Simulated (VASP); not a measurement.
Here is a VASP 6.6.1 calculation.

File INCAR:

```
PREC     = Accurate       # precision mode
ENCUT    = 520            # plane-wave cutoff, eV
EDIFF    = 1E-6           # SCF threshold, eV
ISMEAR   = 0              # smearing method
SIGMA    = 0.05           # smearing width, eV
LREAL    = False          # projectors in reciprocal space
LASPH    = True           # aspherical terms in the spheres
NELM     = 150            # most SCF steps
ALGO     = Normal         # electronic algorithm
ISIF     = 2              # what is computed and relaxed
LWAVE    = False          # write WAVECAR
LCHARG   = False          # write CHGCAR
ISPIN    = 2              # spin polarisation
MAGMOM   = 0 7 0 0        # initial moments
LORBIT   = 11             # projections on sites
LMAXMIX  = 6              # l up to which the mixer works
GGA      = PS             # functional
NBANDS   = 30             # bands
```

The input KPOINTS:

```
regular mesh
0
Gamma
  6 6 6
```

File POSCAR:

```
NaCmO2
1.0
    1.7647500994      1.0188789449      6.4067162855
   -1.7647500994      1.0188789449      6.4067162855
    0.0000000000     -2.0377578899      6.4067162855
Na Cm O
1 1 2
Direct
    0.5000000000      0.5000000000      0.5000000000
    0.0000000000      0.0000000000      0.0000000000
    0.2667000000      0.2667000000      0.2667000000
    0.7333000000      0.7333000000      0.7333000000
```

Potentials or basis: VASP PAW PBE potentials, release 64 (Na_pv, Cm, O).

Launch:

```sh
$ cat potpaw_PBE.64/Na_pv/POTCAR potpaw_PBE.64/Cm/POTCAR potpaw_PBE.64/O/POTCAR > POTCAR
$ mpirun -np 1 vasp_std > vasp.out
```

Q: Predict the largest force.

A: 0.321 eV/Å.

Q: What does it give for the band gap on the k mesh?

A: 0.43 eV.

Forces in eV/Å, atoms in the order of the input:
```
Na   0.000  0.000  0.000
Cm   0.000  0.000  0.000
O    0.000  0.000  0.321
O    0.000  0.000 -0.321
```

Caveat: the magnetic or orbital state may not be the lowest; the PAW data sets were made with another functional, which shifts forces and pressure a little; spin-orbit coupling is left out, which moves the levels of the heavy elements. A k mesh can miss the band edges.

Time and hardware: the PBEsol single point behind this (4 atoms in its input) needed 3.4 min of wall time on one MPI rank of Intel Xeon 6975P-C (Granite Rapids). The host was shared, so the time is rough.
